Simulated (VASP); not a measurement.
Set up this calculation in VASP 6.6.1, as the native input.

```yaml
Task: single point
Functional: LDA
Potentials_or_basis: VASP PAW LDA potentials, release 64 (Mo_sv)
Cutoff: 500 eV
k_mesh: 18 × 18 × 18
Occupations: gaussian, width 0.1 eV
Spin: no spin polarisation
Dipole_correction: no
Further_INCAR_settings: ALGO = Normal; EDIFF = 1e-06; NBANDS = 13
```

The structure of Mo lies in POSCAR:

```
Mo
1.0
   -1.5556470506      1.5556470506      1.5556470506
    1.5556470506     -1.5556470506      1.5556470506
    1.5556470506      1.5556470506     -1.5556470506
Mo
1
Direct
    0.0000000000      0.0000000000      0.0000000000
```

One way to write it, as run:

INCAR

```
SYSTEM = Mo
PREC     = Accurate       ! precision mode
ENCUT    = 500            ! plane-wave cutoff, eV
EDIFF    = 1E-6           ! SCF threshold, eV
ISMEAR   = 0              ! smearing method
SIGMA    = 0.1            ! smearing width, eV
LREAL    = .FALSE.        ! projectors in reciprocal space
LASPH    = .TRUE.         ! aspherical terms in the spheres
NELM     = 120            ! most SCF steps
ALGO     = Normal         ! electronic algorithm
ISIF     = 2              ! what is computed and relaxed
LWAVE    = .FALSE.        ! write WAVECAR
LCHARG   = .TRUE.         ! write CHGCAR
LELF     = .TRUE.         ! ELF
LVHAR    = .TRUE.       
NBANDS   = 13             ! bands
GGA_COMPAT= .FALSE.
```

KPOINTS

```
regular mesh
0
G
  18 18 18
  0 0 0
```

Potentials or basis: VASP PAW LDA potentials, release 64 (Mo_sv).

The run is started by

```console
$ cat potpaw_LDA.64/Mo_sv/POTCAR > POTCAR
$ mpirun -np 1 vasp_std > vasp.out
```

It gave:

```
Pressure               : 1.2 GPa
Band gap on the k mesh : zero (bands 7 and 8 overlap by 5.68 eV)
```

Wall time 24 s on 1 thread of Intel Xeon 8481C (shared host), peak memory 0.14 GiB.
